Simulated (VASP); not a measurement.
Wanted: the native input for a VASP 6.6.1 run.

```
Task                   : single point
Functional             : LDA
Potentials or basis    : VASP PAW LDA potentials, release 64 (Tl_d, Ca_sv, H)
Cutoff                 : 500 eV
k mesh                 : 8 × 8 × 8
Occupations            : fermi-dirac, width 0.15 eV
Spin                   : no spin polarisation
Dipole correction      : no
Further INCAR settings : ALGO = Normal; EDIFF = 1e-06; NBANDS = 21
```

The structure of CaTlH3 lies in POSCAR:

```
CaTlH3
1.0
    4.2692000000      0.0000000000      0.0000000000
    0.0000000000      4.2692000000      0.0000000000
    0.0000000000      0.0000000000      4.2692000000
Tl Ca H
1 1 3
Direct
    0.0000000000      0.0000000000      0.0000000000
    0.5000000000      0.5000000000      0.5000000000
    0.5000000000      0.5000000000      0.0000000000
    0.5000000000      0.0000000000      0.5000000000
    0.0000000000      0.5000000000      0.5000000000
```

One way to write it, as run:

INCAR

```
SYSTEM = CaTlH3
  PREC = Accurate
  ENCUT = 500
  EDIFF = 1E-6
  ISMEAR = -1
  SIGMA = 0.15
  LREAL = .False.
  LASPH = .True.
  NELM = 120
  ALGO = Normal
  ISIF = 2
  LWAVE = .False.
  LCHARG = .False.
  NBANDS = 21
  GGA_COMPAT = .False.
```

KPOINTS

```
regular mesh
0
Gamma
  8 8 8
  0 0 0
```

Potentials or basis: VASP PAW LDA potentials, release 64 (Tl_d, Ca_sv, H).

Command:

```console
$ cat potpaw_LDA.64/Tl_d/POTCAR potpaw_LDA.64/Ca_sv/POTCAR potpaw_LDA.64/H/POTCAR > POTCAR
$ mpirun -np 1 vasp_std > vasp.out
```

Results of the run:

The pressure is -0.9 GPa and the band gap on the k mesh is zero (bands 13 and 14 overlap by 0.05 eV).

Caveat: spin-orbit coupling is left out, which moves the levels of the heavy elements.

It took 27 s on 1 thread of Intel Xeon 8481C, on a shared host, peak memory 0.19 GiB.
